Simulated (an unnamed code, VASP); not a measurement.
## One calculation of Sc2BS4, two programs

```
S Sc B
1.0
     0.00000    5.14412    5.14412
     5.14412    0.00000    5.14412
     5.14412    5.14412    0.00000
S Sc B
8 4 2
Direct
  0.25737 0.25737 0.25737
  0.27211 0.74263 0.74263
  0.25737 0.25737 0.72789
  0.74263 0.27211 0.74263
  0.72789 0.25737 0.25737
  0.74263 0.74263 0.74263
  0.25737 0.72789 0.25737
  0.74263 0.74263 0.27211
  0.50000 0.50000 0.50000
  0.00000 0.50000 0.50000
  0.50000 0.50000 0.00000
  0.50000 0.00000 0.50000
  0.12500 0.12500 0.12500
  0.87500 0.87500 0.87500
```

Alike in both runs: task single point; functional r2SCAN; k mesh 6 × 6 × 6; occupations fermi-dirac, width 0.0803 eV; no spin polarisation.

|  | VASP | unnamed code |
| --- | --- | --- |
| version | VASP 6.6.1 | unnamed code |
| potentials or method | VASP PAW PBE potentials, release 64 (S, Sc_sv, B) | PAW plane waves |
| plane-wave cutoff (eV) | 520 | 500 |
| valence electrons in the cell | 98 | 98 |

VASP gave:

```
pressure (GPa)                     : 1.1
rms of the force components (eV/Å) : 1.116
```

Which values does the unnamed code return?

Pressure (GPa): 0.8; rms of the force components (eV/Å): 1.096.

VASP's potentials were made for PBE, not for r2SCAN. Atom by atom the forces differ by 0.021 eV/Å (rms over components).
